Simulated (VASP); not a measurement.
Set up this calculation in VASP 6.6.1, as the native input.

```
Task                   : single point
Functional             : LDA
Potentials or basis    : VASP PAW LDA potentials, release 64 (Ti_sv)
Cutoff                 : 520 eV
k mesh                 : 17 × 17 × 5
Occupations            : gaussian, width 0.15 eV
Spin                   : no spin polarisation
Dipole correction      : no
Further INCAR settings : ALGO = Fast; EDIFF = 1e-06; NBANDS = 32
```

The structure of Ti lies in POSCAR:

```
Ti
1.0
   -1.5825035764      1.5825035764     -1.5825035764
   -1.5825035764     -1.5825035764      1.5825035764
   -1.0550023843      5.8025131134      6.8575154976
Ti
4
Direct
   -0.1458333333     -0.4375000000      0.8750000000
    0.4791666667      0.4375000000      0.1250000000
   -0.0625000000     -0.1875000000      0.3750000000
    0.3958333333      0.1875000000      0.6250000000
```

This cell differs from its parent crystal: the part above a cut slid along it.

One way to write it, as run:

INCAR

```
PREC = Accurate
ENCUT = 520
EDIFF = 1E-6
ISMEAR = 0
SIGMA = 0.15
LREAL = F
LASPH = T
NELM = 80
ALGO = Fast
ISIF = 2
LWAVE = F
LCHARG = F
NBANDS = 32
```

KPOINTS

```
Automatic mesh
0
Gamma
  17 17 5
```

Potentials or basis: VASP PAW LDA potentials, release 64 (Ti_sv).

Command:

```sh
$ cat potpaw_LDA.64/Ti_sv/POTCAR > POTCAR
$ mpirun -np 1 vasp_std > vasp.out
```

Results of the run:

* Pressure: -0.1 GPa
* Largest force: 0.673 eV/Å
* Band gap on the k mesh: zero (bands 24 and 25 overlap by 1.01 eV)

Caveat: the cell differs from its parent crystal (the part above a cut slid along it).

Run time: 87 min on 1 thread of Oxide Virtual Turin-like Processor, with other jobs on the host, peak memory 0.93 GiB.
